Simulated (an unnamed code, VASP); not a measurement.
One calculation of Al3Te3H, two programs

```
CELL_PARAMETERS angstrom
4.76645 0.00000 0.00000
0.00000 4.76645 0.00000
0.00000 0.00000 4.76645
ATOMIC_POSITIONS crystal
Al 0.00000 0.50000 0.50000
Al 0.50000 0.00000 0.50000
Al 0.50000 0.50000 0.00000
Te 0.50000 0.00000 0.00000
Te 0.00000 0.50000 0.00000
Te 0.00000 0.00000 0.50000
H 0.50000 0.50000 0.50000
```

Alike in both runs: task relaxation of cell and atoms; functional PBE; k mesh 4 × 4 × 4; occupations gaussian, width 0.1 eV; no spin polarisation.

```csv
,VASP,unnamed code
version,VASP 6.6.1,unnamed code
potentials or method,"VASP PAW PBE potentials, release 64 (Al, Te, H), cutoff 600 eV","scalar-relativistic, plane waves, PAW"
valence electrons in the cell,28,58
```

```tsv
	VASP	unnamed code	unnamed code less VASP
gap on the k mesh at the Fermi level, each at its own relaxed structure (eV)	none	none	-
relaxed volume (Å³/atom)	25.17	24.83	-0.344
relaxed cell length with the largest relative difference (Å)	5.606	5.581	-0.0256
```

A gap of «none» marks a metal or a gap that the smearing closes. VASP's potentials hold 28 valence electrons a cell and the unnamed code's 58, so a difference there can come from the potentials and not from the codes.

Spin-orbit coupling is off throughout. Noted on VASP's run: the volume moved by over 15 %.

Time and hardware:

|  | VASP | unnamed code |
| --- | --- | --- |
| wall time | not given | 21 s |
| run on | 1 core | 1 thread |
| processor | AMD EPYC 7R13 (Zen 3) | Intel Xeon 6975P-C (Granite Rapids) |
| launch command | `mpirun -np 1 vasp_std > vasp.out` | `dft run input.yaml --threads 1 --pin off --max-ram 2048MiB --backend cpu --events-out ev --progress --plain --runs-dir out` |

Each run was timed once on a shared host, so it is rough. The unnamed code's time covers its whole relaxation, of 9 steps. The unnamed code was a development build.
